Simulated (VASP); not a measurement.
CdF2, 3 atoms in the cell. Symmetry: I4/mmm, No. 139, tetragonal system. Conventional cell: a = 3.958 Å, b = 3.958 Å, c = 5.388 Å, α = 90.00°, β = 90.00°, γ = 90.00°. Within 3.2 Å of Cd (site symmetry 4/mmm) lie 8 F at 2.39 Å. F (site symmetry -4m2) has 4 Cd at 2.39 Å and 6 F at 2.69 to 2.80 Å within 3.2 Å.  This cell differs from its parent crystal: biaxial xy strain +3.9%.

```yaml
Program: VASP 6.6.1
Task: single point
Functional: r2SCAN
Potentials_or_basis: VASP PAW PBE potentials, release 64 (Cd_sv_GW, F)
Cutoff: 770 eV
k_mesh: 8 × 8 × 8
Occupations: gaussian, width 0.01 eV
Spin: no spin polarisation
Dipole_correction: no
Further_INCAR_settings: ALGO = Normal; EDIFF = 1e-06; NBANDS = 24
```

Potentials or basis: VASP PAW PBE potentials, release 64 (Cd_sv_GW, F).

Launch:

```sh
$ cat potpaw_PBE.64/Cd_sv_GW/POTCAR potpaw_PBE.64/F/POTCAR > POTCAR
$ cp INCAR.step1 INCAR
$ mpirun -np 1 vasp_std > vasp.out
$ cp INCAR.step2 INCAR
$ mpirun -np 1 vasp_std > vasp.out
```

Hardware: 1 thread of AMD EPYC 7R43 64-Core Processor (Zen 3), with other jobs on the host.

Task: Estimate the wall time of this run.

Result: It took 13 min on 1 thread of AMD EPYC 7R43 64-Core Processor (Zen 3) (shared host), peak memory 0.26 GiB. Counts: k points 59.
